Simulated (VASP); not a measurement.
# Ti3Pt4 in VASP: further runs

Runs on Ti3Pt4. Level: LDA. Tasks: single point.

Program: VASP 6.6.1. These are calculated values, not measurements. Logs are shortened: lines on timing, memory, paths and dates and some standing lists are left out, and cuts for length are marked.

## Step 1: The cell of the first run

The cell holds a slab with vacuum, 7 atoms: a = 3.192 Å, b = 3.192 Å, c = 26.576 Å, α = 90.00°, β = 90.00°, γ = 90.00°.

## Step 2: Single point, LDA

Input file INCAR:

```
  ALGO = Normal
  DIPOL = 0.5 0.5 0.493
  EDIFF = 1E-6
  ENCUT = 400
  GGA_COMPAT = False
  IDIPOL = 3
  ISIF = 2
  ISMEAR = 0
  LASPH = True
  LCHARG = False
  LDIPOL = True
  LREAL = False
  LWAVE = False
  NBANDS = 47
  NELM = 120
  NELMDL = -8
  PREC = Accurate
  SIGMA = 0.1
```

Input file KPOINTS:

```
k-points
0
Gamma
  8 8 1
```

Input file POSCAR:

```
Ti3Pt4
1.0
    3.1920000000      0.0000000000      0.0000000000
    0.0000000000      3.1920000000      0.0000000000
    0.0000000000      0.0000000000     26.5759998445
Pt Ti
4 3
Direct
    0.0000000000      0.0000000000      0.3198374492
    0.0000000000      0.0000000000      0.4399458199
    0.0000000000      0.0000000000      0.5474871635
    0.0000000000      0.0000000000      0.6576984271
    0.5000000000      0.5000000000      0.3798916293
    0.5000000000      0.5000000000      0.4941797763
    0.5000000000      0.5000000000      0.6112025284
```

Potentials or basis: VASP PAW LDA potentials, release 64 (Pt, Ti_sv).

Command:

```console
$ cat potpaw_LDA.64/Pt/POTCAR potpaw_LDA.64/Ti_sv/POTCAR > POTCAR
$ mpirun -np 1 vasp_std > vasp.out
```

OUTCAR:

```text
EDIFF = 1E-6
   ENCUT = 400
   ISIF = 2
   ISMEAR = 0
   LASPH = True
   LREAL = False
   NELM = 120
   NELMDL = -8
   PREC = Accurate

 ion  position               nearest neighbor table
   1  0.000  0.000  0.320-   5 2.76   5 2.76   5 2.76   5 2.76   2 3.19
   2  0.000  0.000  0.440-   6 2.68   6 2.68   6 2.68   6 2.68   5 2.76   5 2.76   5 2.76   5 2.76
                             3 2.86   1 3.19
   3  0.000  0.000  0.547-   6 2.66   6 2.66   6 2.66   6 2.66   7 2.82   7 2.82   7 2.82   7 2.82
                             2 2.86   4 2.93
   4  0.000  0.000  0.658-   7 2.57   7 2.57   7 2.57   7 2.57   3 2.93
   5  0.500  0.500  0.380-   1 2.76   1 2.76   1 2.76   1 2.76   2 2.76   2 2.76   2 2.76   2 2.76

   6  0.500  0.500  0.494-   3 2.66   3 2.66   3 2.66   3 2.66   2 2.68   2 2.68   2 2.68   2 2.68

   7  0.500  0.500  0.611-   4 2.57   4 2.57   4 2.57   4 2.57   3 2.82   3 2.82   3 2.82   3 2.82

  LATTYP: Found a simple tetragonal cell.
 ALAT       =     3.1920000000
 C/A-ratio  =     8.3258144876

  Lattice vectors:

 A1 = (   3.1920000000,   0.0000000000,   0.0000000000)
 A2 = (   0.0000000000,   3.1920000000,   0.0000000000)
 A3 = (   0.0000000000,   0.0000000000,  26.5759998445)

Analysis of symmetry for initial positions (statically):
=====================================================================
 Subroutine PRICEL returns:
 Original cell was already a primitive cell.

 Routine SETGRP: Setting up the symmetry group for a
 simple tetragonal supercell.

 Subroutine GETGRP returns: Found  8 space group operations
 (whereof  8 operations were pure point group operations)
 out of a pool of 16 trial point group operations.

The static configuration has the point symmetry C_4v.

Analysis of symmetry for dynamics (positions and initial velocities):
=====================================================================
 Subroutine PRICEL returns:
 Original cell was already a primitive cell.

 Routine SETGRP: Setting up the symmetry group for a
 simple tetragonal supercell.

 Subroutine GETGRP returns: Found  8 space group operations
 (whereof  8 operations were pure point group operations)
 out of a pool of 16 trial point group operations.

The dynamic configuration has the point symmetry C_4v.

 Subroutine INISYM returns: Found  8 space group operations
 (whereof  8 operations are pure point group operations),
 and found     1 'primitive' translations

----------------------------------------------------------------------------------------

                                     Primitive cell

  volume of cell :     270.7792

  direct lattice vectors                    reciprocal lattice vectors
     3.192000000  0.000000000  0.000000000     0.313283208  0.000000000  0.000000000
     0.000000000  3.192000000  0.000000000     0.000000000  0.313283208  0.000000000
     0.000000000  0.000000000 26.575999845     0.000000000  0.000000000  0.037627935

  length of vectors
     3.192000000  3.192000000 26.575999845     0.313283208  0.313283208  0.037627935

  position of ions in fractional coordinates (direct lattice)
     0.000000000  0.000000000  0.319837449
     0.000000000  0.000000000  0.439945820
     0.000000000  0.000000000  0.547487164
     0.000000000  0.000000000  0.657698427
     0.500000000  0.500000000  0.379891629
     0.500000000  0.500000000  0.494179776
     0.500000000  0.500000000  0.611202528

  ion indices of the primitive-cell ions
   primitive index   ion index
                 1           1
                 2           2
                 3           3
                 4           4
                 5           5
                 6           6
                 7           7

----------------------------------------------------------------------------------------

 KPOINTS: k-points

Automatic generation of k-mesh.
 Grid dimensions read from file:
 generate k-points for:    8    8    1

 Generating k-lattice:

  Cartesian coordinates                     Fractional coordinates (reciprocal lattice)
     0.039160401  0.000000000  0.000000000     0.125000000  0.000000000  0.000000000
     0.000000000  0.039160401  0.000000000     0.000000000  0.125000000  0.000000000
     0.000000000  0.000000000  0.037627935     0.000000000  0.000000000  1.000000000

  Length of vectors
     0.039160401  0.039160401  0.037627935

  Shift w.r.t. Gamma in fractional coordinates (k-lattice)
     0.000000000  0.000000000  0.000000000

 Subroutine IBZKPT returns following result:
 ===========================================

 Found     15 irreducible k-points:

 Following reciprocal coordinates:
            Coordinates               Weight
  0.000000  0.000000  0.000000      1.000000
  0.125000  0.000000  0.000000      4.000000
  0.250000  0.000000  0.000000      4.000000
  0.375000  0.000000  0.000000      4.000000
  0.500000  0.000000  0.000000      2.000000
  0.125000  0.125000  0.000000      4.000000
  0.250000  0.125000  0.000000      8.000000
  0.375000  0.125000  0.000000      8.000000
  0.500000  0.125000  0.000000      4.000000
  0.250000  0.250000  0.000000      4.000000
  0.375000  0.250000  0.000000      8.000000
  0.500000  0.250000  0.000000      4.000000
  0.375000  0.375000  0.000000      4.000000
  0.500000  0.375000  0.000000      4.000000
  0.500000  0.500000  0.000000      1.000000
   k-points           NKPTS =     15   k-points in BZ     NKDIM =     15   number of bands    NBANDS=     47
   number of dos      NEDOS =    301   number of ions     NIONS =      7
   total plane-waves  NPLWV = 103680
   dimension x,y,z NGX =    24 NGY =   24 NGZ =  180
   dimension x,y,z NGXF=    48 NGYF=   48 NGZF=  360
   ions per type =               4   3
   NGX,Y,Z   is equivalent  to a cutoff of  12.50, 12.50, 11.26 a.u.
   NGXF,Y,Z  is equivalent  to a cutoff of  25.00, 25.00, 22.52 a.u.
 SYSTEM =  unknown system
   PREC   = accura    normal or accurate (medium, high low for compatibility)
   ISTART =      0    job   : 0-new  1-cont  2-samecut
   ICHARG =      2    charge: 1-file 2-atom 10-const
   ISPIN  =      1    spin polarized calculation?
   LNONCOLLINEAR =      F non collinear calculations
   LSORBIT =      F    spin-orbit coupling
   LASPH  =      T    aspherical Exc in radial PAW
   ENCUT  =  400.0 eV  29.40 Ry    5.42 a.u.   5.21  5.21 43.34*2*pi/ulx,y,z
   NELM   =    120;   NELMIN=  2; NELMDL= -8     # of ELM steps
   EDIFF  = 0.1E-05   stopping-criterion for ELM
   LREAL  =      F    real-space projection
   EDIFFG = 0.1E-04   stopping-criterion for IOM
   NSW    =      0    number of steps for IOM
   IBRION =     -1    ionic relax: 0-MD 1-quasi-New 2-CG
   NFREE  =      0    steps in history (QN), initial steepest desc. (CG)
   ISIF   =      2    stress and relaxation
   ISYM   =      2    0-nonsym 1-usesym 2-fastsym
   POTIM  = 0.5000    time-step for ionic-motion
   TEBEG  =    0.0;   TEEND  =   0.0 temperature during run
   PSTRESS=    0.0 pullay stress
   NELECT =      76.0000    total number of electrons
   NUPDOWN=      -1.0000    fix difference up-down
   EMIN   =  10.00;   EMAX   =-10.00  energy-range for DOS
   EFERMI =   0.00;   METHOD = LEGACY
   ISMEAR =     0;   SIGMA  =   0.10  broadening in eV -4-tet -1-fermi 0-gaus
   EFERMI_NEDOS =   21; number of points for ismear=-14 and -15
   IALGO  =     38    algorithm
   IMIX   =      4    mixing-type and parameters
     AMIX     =   0.40;   BMIX     =  1.00
     AMIX_MAG =   1.60;   BMIX_MAG =  1.00
  volume/ion in A,a.u.               =      38.68       261.04
  Fermi-wavevector in a.u.,A,eV,Ry     =   1.071867  2.025535 15.631718  1.148899
  Thomas-Fermi vector in A             =   2.207620
   LORBIT       =      0    0 simple, 1 ext, 2 COOP (PROOUT), +10 PAW based schemes
   GGA     = CA    functional components
   LHFCALC =     F    Hartree Fock is set to
   AEXX    =    0.0000 exact exchange contribution
   IVDW    =     0    specifies the selected vdW correction
   LEPSILON=     F    determine dielectric tensor
   LRPA    =     F    only Hartree local field effects (RPA)
 non-spin polarized calculation
 Gauss-broadening in eV      SIGMA  =   0.10
  energy-cutoff  :      400.00
  volume of cell :      270.78
 maximum number of plane-waves:      4991
 NGX is ok and might be reduce to    24
   NGX = 11   NGY = 11   NGZ = 87

 dipolmoment           0.000000      0.000000     -0.003589 electrons x Angstroem

 number of electron      76.0000008 magnetization

 dipolmoment           0.000000      0.000000      0.007721 electrons x Angstroem

 Free energy of the ion-electron system (eV)
  ---------------------------------------------------
  ext. energy  EPLUGINS =         0.00000000
  ---------------------------------------------------
  free energy    TOTEN  =       -58.36765560 eV

  energy without entropy =      -58.30816757  energy(sigma->0) =      -58.33791158

 E-fermi :   0.9621     XC(G=0):  -6.0265

 val. band max:        0.9337570895   @ k =   0.3750   0.0000   0.0000
 cond. band min:       0.9701740078   @ k =   0.1250   0.1250   0.0000
 fundamental gap:      0.0364169182
 Fermi energy:         0.9620691666

 k-point     1 :       0.0000    0.0000    0.0000
  band No.  band energies     occupation
      1     -56.0465      2.00000
      2     -56.0238      2.00000
      3     -55.8140      2.00000
      4     -32.6841      2.00000
      5     -32.6445      2.00000
      6     -32.6192      2.00000
[... 39 lines left out ...]
     46       1.9225      0.00000
     47       2.5595      0.00000

 k-point     2 :       0.1250    0.0000    0.0000
  band No.  band energies     occupation
      1     -56.0442      2.00000
      2     -56.0216      2.00000
      3     -55.8117      2.00000
      4     -32.6801      2.00000
      5     -32.6433      2.00000
      6     -32.6409      2.00000
[... 642 lines left out ...]
 k-point    15 :       0.5000    0.5000    0.0000
  band No.  band energies     occupation
      1     -56.0196      2.00000
      2     -55.9972      2.00000
      3     -55.7864      2.00000
      4     -32.7573      2.00000
      5     -32.7573      2.00000
      6     -32.7015      2.00000
[... 39 lines left out ...]
     46       2.9324      0.00000
     47       3.0224      0.00000

------------------------ aborting loop because EDIFF is reached ----------------------------------------

 vacuum level on the upper side and lower side of the slab       (xc-potential included)        -0.086        -0.251

  FORCE on cell =-STRESS in cart. coord.  units (eV):
  Direction    XX          YY          ZZ          XY          YZ          ZX
  --------------------------------------------------------------------------------------
  -------------------------------------------------------------------------------------
  Total       -9.3576604     -9.3576604     -2.6819486      0.0000000      0.0000000     -0.0000000
  in kB      -55.3684652    -55.3684652    -15.8688575      0.0000000      0.0000000     -0.0000000
  external PRESSURE =     -42.2019293 kB  Pullay stress =       0.0000000 kB

 VOLUME and BASIS-vectors are now :
 -----------------------------------------------------------------------------
  energy-cutoff  :      400.00
  volume of cell :      270.78
      direct lattice vectors                 reciprocal lattice vectors
     3.192000000  0.000000000  0.000000000     0.313283208  0.000000000  0.000000000
     0.000000000  3.192000000  0.000000000     0.000000000  0.313283208  0.000000000
     0.000000000  0.000000000 26.575999845     0.000000000  0.000000000  0.037627935

 POSITION                                       TOTAL-FORCE (eV/Angst)
 -----------------------------------------------------------------------------------
      0.00000      0.00000      8.50000         0.000000     -0.000000      1.799605
      0.00000      0.00000     11.69200         0.000000      0.000000      0.057348
      0.00000      0.00000     14.55002         0.000000      0.000000      0.034144
      0.00000      0.00000     17.47899         0.000000      0.000000      0.062210
      1.59600      1.59600     10.09600         0.000000      0.000000     -1.921251
      1.59600      1.59600     13.13332         0.000000      0.000000      0.006655
      1.59600      1.59600     16.24332        -0.000000     -0.000000     -0.038710
 -----------------------------------------------------------------------------------
    total drift:                                0.000000     -0.000000     -0.000377

  FREE ENERGIE OF THE ION-ELECTRON SYSTEM (eV)
  ---------------------------------------------------
  free  energy   TOTEN  =       -58.3676555970 eV

  energy  without entropy=      -58.3081675695  energy(sigma->0) =      -58.33791158

 vacuum level on the upper side and lower side of the slab         6.363         6.201
```

It took 9.8 min on 1 thread of Intel Xeon 8259CL, shared host; peak memory 0.31 GiB.

What came out:

* Free energy: -58.3677 eV
* Largest force: 1.921 eV/Å
* Band gap on the k mesh: zero (bands 38 and 39 overlap by 0.58 eV)

Forces in eV/Å, atoms in the order of the input:
```
Pt   0.000  0.000  1.800
Pt   0.000  0.000  0.057
Pt   0.000  0.000  0.034
Pt   0.000  0.000  0.062
Ti   0.000  0.000 -1.921
Ti   0.000  0.000  0.007
Ti   0.000  0.000 -0.039
```

Levels at points of the mesh, in eV from the Fermi level:
```
           k point  band 35  band 36  band 37  band 38  band 39  band 40  band 41  band 42
(0.00, 0.00, 0.00)    -1.53    -0.97    -0.73    -0.49     0.16     0.25     0.25     0.34
(0.50, 0.00, 0.00)    -1.03    -0.77    -0.52    -0.39    -0.09    -0.03     0.31     0.80
(0.50, 0.50, 0.00)    -1.11    -1.11    -1.07    -0.55    -0.49     0.67     0.67     0.91
```

Caveat: spin-orbit coupling is left out, which moves the levels of the heavy elements.

## Step 3: Single point, LDA

Input file INCAR:

```
PREC = Accurate
ENCUT = 400
EDIFF = 1E-6
ISMEAR = 0
SIGMA = 0.1
LREAL = False
LASPH = True
NELM = 120
ALGO = Normal
ISIF = 2
LWAVE = False
LCHARG = False
LDIPOL = True
IDIPOL = 3
DIPOL = 0.5 0.5 0.493
NBANDS = 47
GGA_COMPAT = False
NELMDL = -8
```

Input file KPOINTS:

```
regular mesh
0
Gamma
  16 16 1
```

POSCAR is that of step 2.

Potentials or basis: VASP PAW LDA potentials, release 64 (Pt, Ti_sv).

Command:

```console
$ cat potpaw_LDA.64/Pt/POTCAR potpaw_LDA.64/Ti_sv/POTCAR > POTCAR
$ mpirun -np 1 vasp_std > vasp.out
```

Wall time 24 min (1 thread of Intel Xeon 8259CL, shared host); peak memory 0.46 GiB.

It converged, with:

* Free energy: -58.4001 eV
* Largest force: 1.964 eV/Å
* Band gap on the k mesh: zero (bands 38 and 39 overlap by 0.69 eV)

Forces on the atoms (eV/Å):
```
Pt   0.000  0.000  1.841
Pt   0.000  0.000  0.075
Pt   0.000  0.000  0.087
Pt   0.000  0.000  0.101
Ti   0.000  0.000 -1.964
Ti   0.000  0.000 -0.019
Ti   0.000  0.000 -0.120
```

Levels at points of the mesh, in eV from the Fermi level:
```tsv
k point	band 34	band 35	band 36	band 37	band 38	band 39	band 40	band 41	band 42	band 43
(0.00, 0.00, 0.00)	-1.96	-1.51	-0.97	-0.74	-0.50	0.14	0.24	0.24	0.33	0.67
(0.50, 0.00, 0.00)	-1.38	-1.03	-0.79	-0.52	-0.41	-0.10	-0.02	0.32	0.80	0.88
(0.50, 0.50, 0.00)	-1.22	-1.11	-1.11	-1.07	-0.53	-0.48	0.65	0.65	0.91	1.35
```

Caveat: spin-orbit coupling is left out, which moves the levels of the heavy elements.
